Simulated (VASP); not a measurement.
Input of a VASP 6.6.1 run:

INCAR

```
ALGO     = Normal         # electronic algorithm
EDIFF    = 1E-6           # SCF threshold, eV
ENCUT    = 520            # plane-wave cutoff, eV
GGA      = CA             # functional
ISIF     = 2              # what is computed and relaxed
ISMEAR   = -1             # smearing method
LASPH    = True           # aspherical terms in the spheres
LCHARG   = False          # write CHGCAR
LREAL    = False          # projectors in reciprocal space
LWAVE    = False          # write WAVECAR
NBANDS   = 10             # bands
NELM     = 60             # most SCF steps
PREC     = Accurate       # precision mode
SIGMA    = 0.08           # smearing width, eV
```

Contents of KPOINTS:

```
k-points
0
Gamma
  18 18 18
```

File POSCAR:

```
I
1.0
   -1.6174560000      1.6174560000      4.2648080000
    1.6174560000     -1.6174560000      4.2648080000
    1.6174560000      1.6174560000     -4.2648080000
I
1
Direct
    0.0000000000      0.0000000000      0.0000000000
```

Potentials or basis: VASP PAW LDA potentials, release 64 (I).

Run with:

```bash
$ cat potpaw_LDA.64/I/POTCAR > POTCAR
$ mpirun -np 1 vasp_std > vasp.out
```

Question: Estimate the band gap on the k mesh.

Answer: Zero (an odd number of electrons rules out a gap without spin polarisation).

Question: What does it give for the pressure?

Answer: -2.2 GPa.

Stress tensor (GPa, compression positive):
```
-2.79  0.00  0.00
 0.00 -2.79  0.00
 0.00  0.00 -1.12
```

Caveat: spin-orbit coupling is left out, which moves the levels of the heavy elements; an odd number of electrons without spin polarisation forces a metal; a magnetic or distorted state may lie lower.

Run time: the LDA single point behind this took 1.9 min of wall time on one MPI rank of AMD EPYC 9R45 (Zen 5). The host was shared with other jobs.
